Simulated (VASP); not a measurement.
Write the native input for VASP 6.6.1 that does the following.

```
Task                   : single point
Functional             : PBE
Potentials or basis    : VASP PAW PBE potentials, release 64 (In_d, As)
Cutoff                 : 500 eV
k mesh                 : 12 × 12 × 12
Occupations            : gaussian, width 0.1 eV
Spin                   : no spin polarisation
Dipole correction      : no
Further INCAR settings : ALGO = Normal; EDIFF = 1e-06; NBANDS = 16
```

The structure of InAs lies in POSCAR:

```
InAs
1.0
    0.0000000000      3.0932651203      3.0932651203
    3.0932651203      0.0000000000      3.0932651203
    3.0932651203      3.0932651203      0.0000000000
In As
1 1
Direct
    0.0000000000      0.0000000000      0.0000000000
    0.2500000000      0.2500000000      0.2500000000
```

One way to write it, as run:

INCAR

```
PREC     = Accurate       # precision mode
ENCUT    = 500            # plane-wave cutoff, eV
EDIFF    = 1E-6           # SCF threshold, eV
ISMEAR   = 0              # smearing method
SIGMA    = 0.1            # smearing width, eV
LREAL    = False          # projectors in reciprocal space
LASPH    = True           # aspherical terms in the spheres
NELM     = 120            # most SCF steps
ALGO     = Normal         # electronic algorithm
ISIF     = 2              # what is computed and relaxed
LWAVE    = False          # write WAVECAR
LCHARG   = False          # write CHGCAR
GGA      = PE             # functional
NBANDS   = 16             # bands
GGA_COMPAT= False
```

KPOINTS

```
regular mesh
0
Gamma
  12 12 12
```

Potentials or basis: VASP PAW PBE potentials, release 64 (In_d, As).

Launch:

```sh
$ cat potpaw_PBE.64/In_d/POTCAR potpaw_PBE.64/As/POTCAR > POTCAR
$ mpirun -np 1 vasp_std > vasp.out
```

Results of the run:

- Pressure: 0.0 GPa
- Band gap on the k mesh: zero (filled and empty bands touch)

Caveat: semilocal functionals underestimate gaps, and a narrow one can read as zero; spin-orbit coupling is left out, which moves the levels of the heavy elements.

Run time: 87 s on 1 thread of Intel Xeon 8481C, on a shared host, peak memory 0.22 GiB.
